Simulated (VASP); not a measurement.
Write the native input for VASP 6.6.1 that does the following.

```
Task                   : single point
Functional             : PBE
Potentials or basis    : VASP PAW PBE potentials, release 64 (Te, As)
Cutoff                 : 500 eV
k mesh                 : 3 × 3 × 4
Occupations            : gaussian, width 0.2 eV
Spin                   : no spin polarisation
Dipole correction      : no
Further INCAR settings : ALGO = Normal; EDIFF = 1e-06; NBANDS = 26
```

The structure of Te2As lies in POSCAR:

```
Te2As
1.0
    8.3212747271      0.0000000000      0.0000000000
    0.0000000000      8.3212747271      0.0000000000
    0.0000000000      0.0000000000      4.0286803531
Te As
4 2
Direct
    0.7648143029      0.5000000000      0.4322288176
    0.2351856971      0.5000000000      0.4322288176
    0.5000000000      0.7648143029      0.4322288176
    0.5000000000      0.2351856971      0.4322288176
    0.5000000000      0.0000000000      0.9303688247
    0.0000000000      0.5000000000      0.9303688247
```

The cell was generated, and may not be a known phase.

These files were run (other wordings do the same):

INCAR

```
  PREC = Accurate
  ENCUT = 500
  EDIFF = 1E-6
  ISMEAR = 0
  SIGMA = 0.2
  LREAL = False
  LASPH = True
  NELM = 120
  ALGO = Normal
  ISIF = 2
  LWAVE = False
  LCHARG = False
  GGA = PE
  NBANDS = 26
  GGA_COMPAT = False
```

KPOINTS

```
regular mesh
0
Gamma
  3 3 4
```

Potentials or basis: VASP PAW PBE potentials, release 64 (Te, As).

Launch:

```sh
$ cat potpaw_PBE.64/Te/POTCAR potpaw_PBE.64/As/POTCAR > POTCAR
$ mpirun -np 1 vasp_std > vasp.out
```

It gave:

- Pressure: 0.1 GPa
- Largest force: 0.017 eV/Å
- Band gap on the k mesh: zero (bands 17 and 18 overlap by 1.35 eV)

Caveat: the k points lie up to 0.39 Å⁻¹ apart, too coarse for converged energies and pressures of a metal; spin-orbit coupling is left out, which moves the levels of the heavy elements.

It took 66 s on 1 thread of Intel(R) Xeon(R) Processor (Emerald Rapids), on a shared host, peak memory 0.35 GiB.
